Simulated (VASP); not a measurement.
Wanted: the native input for a VASP 6.6.1 run.

```yaml
Task: single point
Functional: PBEsol
Potentials_or_basis: VASP PAW PBE potentials, release 64 (Zr_sv, S)
Cutoff: 520 eV
k_mesh: 12 × 12 × 12
Occupations: gaussian, width 0.15 eV
Spin: no spin polarisation
Dipole_correction: no
Further_INCAR_settings: ALGO = Normal; EDIFF = 1e-06; NBANDS = 32
```

The structure of Zr3S2 lies in POSCAR:

```
Zr3S2
1.0
    2.6956663471      1.5563436911      3.8786091349
   -2.6956663471      1.5563436911      3.8786091349
    0.0000000000     -3.1126873823      3.8786091350
Zr S
3 2
Direct
    0.1618381723      0.8381618277      0.5000000000
    0.5000000000      0.1618381723      0.8381618277
    0.8381618277      0.5000000000      0.1618381723
    0.3349612457      0.3349612457      0.3349612457
    0.6650387543      0.6650387543      0.6650387543
```

This cell differs from its parent crystal: ratio of the length along z to the lengths across it x 1.2, volume and fractional coordinates fixed.

The input as run:

INCAR

```
PREC = Accurate
ENCUT = 520
EDIFF = 1E-6
ISMEAR = 0
SIGMA = 0.15
LREAL = F
LASPH = T
NELM = 60
ALGO = Normal
ISIF = 2
LWAVE = F
LCHARG = F
GGA = PS
NBANDS = 32
```

KPOINTS

```
regular mesh
0
Gamma
  12 12 12
```

Potentials or basis: VASP PAW PBE potentials, release 64 (Zr_sv, S).

Run with:

```sh
$ cat potpaw_PBE.64/Zr_sv/POTCAR potpaw_PBE.64/S/POTCAR > POTCAR
$ mpirun -np 1 vasp_std > vasp.out
```

Results of the run:

* Pressure: -0.1 GPa
* Largest force: 0.174 eV/Å
* Band gap on the k mesh: zero (bands 24 and 25 overlap by 0.55 eV)

Caveat: the stress differs along the axes, from -14 to 7 GPa; the PAW data sets were made with another functional, which shifts forces and pressure a little.

Wall time 9.8 min on 1 thread of Intel(R) Xeon(R) Platinum 8259CL CPU @ 2.50GHz (Skylake/Cascade Lake), with other jobs on the host, peak memory 0.57 GiB.
